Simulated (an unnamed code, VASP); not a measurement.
## Cu: VASP beside the unnamed code

```
Cu
1.0
    -1.44525    1.44525    1.30755
     1.44525   -1.44525    1.30755
     1.44525    1.44525   -1.30755
Cu
1
Direct
  0.00000 0.00000 0.00000
```

Alike in both runs: task single point; functional LDA; k mesh 22 × 22 × 22; occupations gaussian, width 0.15 eV; no spin polarisation.

|  | VASP | unnamed code |
| --- | --- | --- |
| version | VASP 6.6.1 | unnamed code |
| potentials or method | VASP PAW LDA potentials, release 64 (Cu), cutoff 520 eV | scalar-relativistic, plane waves, PAW |
| valence electrons in the cell | 11 | 19 |

|  | VASP | unnamed code | unnamed code less VASP |
| --- | --- | --- | --- |
| gap on the k mesh at the Fermi level (eV) | none | none | - |
| pressure (GPa) | 1.2 | 0.3 | -0.94 |
| traceless stress, the component that is largest in VASP (GPa) | 0.76 | 0.70 | -0.060 |

LDA's correlation is that of Perdew and Zunger in VASP and of Perdew and Wang (1992) in the unnamed code. A gap of «none» marks a metal or a gap that the smearing closes. VASP's potentials hold 11 valence electrons a cell and the unnamed code's 19, so a difference there can come from the potentials and not from the codes.

Time and hardware:

|  | VASP | unnamed code |
| --- | --- | --- |
| wall time | not given | 3.3 s |
| run on | 1 core | 1 thread |
| processor | Intel Xeon 6975P-C (Granite Rapids) | AMD EPYC 9R45 (Zen 5) |
| launch command | `mpirun -np 1 vasp_std > vasp.out` | `dft run input.yaml --threads 1 --pin off --max-ram 2048MiB --backend cpu --events-out ev --progress --plain --runs-dir out` |

Each time is that of a single run on a shared host, so it is rough. A time includes anything else that the run computed. The unnamed code was a development build. These times show the scale of the cost.
